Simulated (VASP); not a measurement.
# CdTe (F-43m) in VASP: settings compared, part 2 of 2

VASP 6.6.1. Earlier steps stand in the parts before.

### Step 4. Dielectric tensor, PBEsol

INCAR

```
PREC     = Accurate       # precision mode
ENCUT    = 520            # plane-wave cutoff, eV
EDIFF    = 1E-8           # SCF threshold, eV
ISMEAR   = 0              # smearing method
SIGMA    = 0.01           # smearing width, eV
LREAL    = False          # projectors in reciprocal space
LASPH    = True           # aspherical terms in the spheres
NELM     = 80             # most SCF steps
ALGO     = Normal         # electronic algorithm
ISIF     = 2              # what is computed and relaxed
LWAVE    = False          # write WAVECAR
LCHARG   = False          # write CHGCAR
GGA      = PS             # functional
LEPSILON = True           # dielectric tensor by DFPT
```

KPOINTS

```
regular mesh
0
Gamma
  7 7 7
```

POSCAR

```
CdTe
1.0
    0.0000000000      3.2050000000      3.2050000000
    3.2050000000      0.0000000000      3.2050000000
    3.2050000000      3.2050000000      0.0000000000
Te Cd
1 1
Direct
    0.7500000000      0.7500000000      0.7500000000
    0.0000000000      0.0000000000      0.0000000000
```

Potentials or basis: VASP PAW PBE potentials, release 64 (Te, Cd).

Run with:

```bash
cat potpaw_PBE.64/Te/POTCAR potpaw_PBE.64/Cd/POTCAR > POTCAR
mpirun -np 1 vasp_std > vasp.out
```

OUTCAR:

```text
PREC = Accurate
   ENCUT = 520
   EDIFF = 1E-8
   ISMEAR = 0
   LREAL = False
   LASPH = True
   NELM = 80
   ISIF = 2
   GGA = PS
   LEPSILON = True

 ion  position               nearest neighbor table
   1  0.750  0.750  0.750-   2 2.78   2 2.78   2 2.78   2 2.78
   2  0.000  0.000  0.000-   1 2.78   1 2.78   1 2.78   1 2.78

  LATTYP: Found a face centered cubic cell.
 ALAT       =     6.4100000000

  Lattice vectors:

 A1 = (   0.0000000000,   3.2050000000,   3.2050000000)
 A2 = (   3.2050000000,   0.0000000000,   3.2050000000)
 A3 = (   3.2050000000,   3.2050000000,   0.0000000000)

Analysis of symmetry for initial positions (statically):
=====================================================================
 Subroutine PRICEL returns:
 Original cell was already a primitive cell.

 Routine SETGRP: Setting up the symmetry group for a
 face centered cubic supercell.

 Subroutine GETGRP returns: Found 24 space group operations
 (whereof 24 operations were pure point group operations)
 out of a pool of 48 trial point group operations.

The static configuration has the point symmetry T_d .

Analysis of symmetry for dynamics (positions and initial velocities):
=====================================================================
 Subroutine PRICEL returns:
 Original cell was already a primitive cell.

 Routine SETGRP: Setting up the symmetry group for a
 face centered cubic supercell.

 Subroutine GETGRP returns: Found 24 space group operations
 (whereof 24 operations were pure point group operations)
 out of a pool of 48 trial point group operations.

The dynamic configuration has the point symmetry T_d .

 Subroutine INISYM returns: Found 24 space group operations
[... 491 lines left out ...]

 HEAD OF MICROSCOPIC STATIC DIELECTRIC TENSOR (INDEPENDENT PARTICLE, excluding Hartree and local field effects)
 ------------------------------------------------------
          12.521631     0.000000     0.000000
           0.000000    12.521631     0.000000
           0.000000     0.000000    12.521631
 ------------------------------------------------------

 Free energy of the ion-electron system (eV)
  ---------------------------------------------------
  ---------------------------------------------------
  free energy    TOTEN  =        -2.13966705 eV

  energy without entropy =       -2.13966705

------------------------ aborting loop because EDIFF is reached ----------------------------------------

--------------------------------------- Ionic step        2  -------------------------------------------

------------------------ aborting loop because EDIFF is reached ----------------------------------------

--------------------------------------- Ionic step        3  -------------------------------------------

 Free energy of the ion-electron system (eV)
  ---------------------------------------------------
  ---------------------------------------------------
  free energy    TOTEN  =        -2.13966729 eV

  energy without entropy =       -2.13966729

------------------------ aborting loop because EDIFF is reached ----------------------------------------

 PIEZOELECTRIC TENSOR FIELD DIRECTION 3  (e Angst)
 -----------------------------------------------------------------------------
    -0.00159  2.68240  0.00000           (  0.00001 -0.08113  0.00000)
     2.68240 -0.00159  0.00000           ( -0.08113  0.00001  0.00000)
     0.00000  0.00000  0.00021           (  0.00000  0.00000 -0.00000)

 PIEZOELECTRIC TENSOR FIELD DIRECTION 3  (C/m^2)
 -----------------------------------------------------------------------------
    -0.00039  0.65271  0.00000
     0.65271 -0.00039  0.00000
     0.00000  0.00000  0.00005

 MACROSCOPIC STATIC DIELECTRIC TENSOR (including local field effects in DFT)
 ------------------------------------------------------
          12.089814     0.000000    -0.000000
           0.000000    12.089814    -0.000000
          -0.000000    -0.000000    12.089814
 ------------------------------------------------------

 PIEZOELECTRIC TENSOR (including local field effects)  for field in x, y, z        (e  Angst)
          XX          YY          ZZ          XY          YZ          ZX
  --------------------------------------------------------------------------------
  x     0.00000    -0.00000     0.00000     0.00000     2.71064     0.00000
  y    -0.00000    -0.00000     0.00000     0.00000     0.00000     2.71064
  z    -0.00000    -0.00000     0.00000     2.71064     0.00000     0.00000

 PIEZOELECTRIC TENSOR (including local field effects)  for field in x, y, z        (C/m^2)
          XX          YY          ZZ          XY          YZ          ZX
  --------------------------------------------------------------------------------
  x     0.00000    -0.00000     0.00000     0.00000     0.65958     0.00000
  y    -0.00000    -0.00000     0.00000     0.00000     0.00000     0.65958
  z    -0.00000    -0.00000     0.00000     0.65958     0.00000     0.00000

 BORN EFFECTIVE CHARGES (including local field effects) (in |e|, cummulative output)
 ---------------------------------------------------------------------------------
 ion    1
    1    -2.25982     0.00000     0.00000
    2    -0.00000    -2.25982     0.00000
    3    -0.00000    -0.00000    -2.25982
 ion    2
    1     2.25982    -0.00000    -0.00000
    2     0.00000     2.25982    -0.00000
    3     0.00000     0.00000     2.25982
```

OSZICAR:

```text
N       E                     dE             d eps       ncg     rms          rms(c)
DAV:   1     0.101439977955E+03    0.10144E+03   -0.82844E+03   520   0.120E+03
[... 13 lines left out ...]
RMM:   7    -0.213955355608E+01   -0.15572E-02   -0.28217E-05  2635   0.328E-02    0.610E-03
RMM:   8    -0.213959830491E+01   -0.44749E-04   -0.39511E-06  2798   0.632E-03    0.129E-03
RMM:   9    -0.213966031286E+01   -0.62008E-04   -0.24877E-07  2445   0.343E-03    0.335E-04
RMM:  10    -0.213967127511E+01   -0.10962E-04    0.28066E-06  2771   0.499E-04    0.131E-04
RMM:  11    -0.213966906037E+01    0.22147E-05    0.17621E-07  2513   0.305E-04    0.375E-05
RMM:  12    -0.213966814340E+01    0.91697E-06   -0.25988E-07  1725   0.763E-05    0.146E-05
RMM:  13    -0.213966728602E+01    0.85738E-06   -0.20560E-09  1152   0.529E-05    0.315E-06
```

Wall time 4 min (1 thread of AMD EPYC 9R14 (Zen 4), shared host); peak memory 0.3 GiB.

What came out:

```
Band gap on the k mesh                  : 0.76 eV, direct
Electronic dielectric tensor (diagonal) : 12.09
Born charges (mean of the diagonal)     : Te -2.26; Cd +2.26 e
```

Electronic dielectric tensor:
```
12.09  0.00  0.00
 0.00 12.09  0.00
 0.00  0.00 12.09
```

Born effective charge tensors (e):
atom 1, Te
```
-2.26  0.00  0.00
 0.00 -2.26  0.00
 0.00  0.00 -2.26
```
atom 2, Cd
```
2.26 0.00 0.00
0.00 2.26 0.00
0.00 0.00 2.26
```

Caveat: the PAW data sets were made with another functional, which shifts forces and pressure a little; spin-orbit coupling is left out, which moves the levels of the heavy elements.

### Step 5. Elastic constants, PBE

INCAR

```
ALGO = Normal ; EDIFF = 1E-8
ENCUT = 600 ; GGA = PE
IBRION = 6 ; ISIF = 3
ISMEAR = 0 ; LASPH = True
LCHARG = False ; LREAL = False
LWAVE = False ; NBANDS = 16
NELM = 80 ; NFREE = 2
NSW = 1 ; POTIM = 0.015
PREC = Accurate ; SIGMA = 0.01
```

KPOINTS

```
k-points
0
Gamma
  5 5 5
```

POSCAR is that of step 4.

Run with:

```bash
cat potpaw_PBE.64/Te/POTCAR potpaw_PBE.64/Cd/POTCAR > POTCAR
mpirun -np 1 vasp_std > vasp.out
```

Wall time 3 min (1 thread of Intel Xeon 6975P-C (Granite Rapids), shared host); peak memory 0.26 GiB.

It converged, with:

| Item | Value |
| --- | --- |
| Elastic constants C11, C12, C44 | 64, 51, 17 GPa |
| Voigt bulk modulus | 55 GPa |
| Highest phonon frequency at Γ, LO-TO splitting left out | 155 cm⁻¹ |

Phonon frequencies in cm⁻¹ (negative: imaginary):
```
              q point        frequencies
(0.000, 0.000, 0.000)  0 0 0 155 155 155
```

Elastic tensor in Voigt notation (GPa, in the Cartesian axes of the cell as first typed):
```
64 51 51  0  0  0
51 64 51  0  0  0
51 51 64  0  0  0
 0  0  0 17  0  0
 0  0  0  0 17  0
 0  0  0  0  0 17
```

Clamped-ion elastic tensor (GPa):
```
64 51 51  0  0  0
51 64 51  0  0  0
51 51 64  0  0  0
 0  0  0 46  0  0
 0  0  0  0 46  0
 0  0  0  0  0 46
```

Pressure term: the cell is under a pressure of 4.4 GPa, the mean of the first three numbers on the first "in kB" line of OUTCAR. By the convention of its IBRION = 6 tables, VASP leaves the pressure out of the nine constants of the upper-left block (C11, C12, …, C33). The slopes of stress against strain, which give the moduli and decide stability, include it. So 4.4 GPa was added to those nine, and the others, such as C44, are unchanged. That makes C11 64 GPa in place of 59, and the Voigt bulk modulus 55 GPa in place of 51.

Caveat: the cell is under stress, which shifts elastic constants; spin-orbit coupling is left out, which moves the levels of the heavy elements.
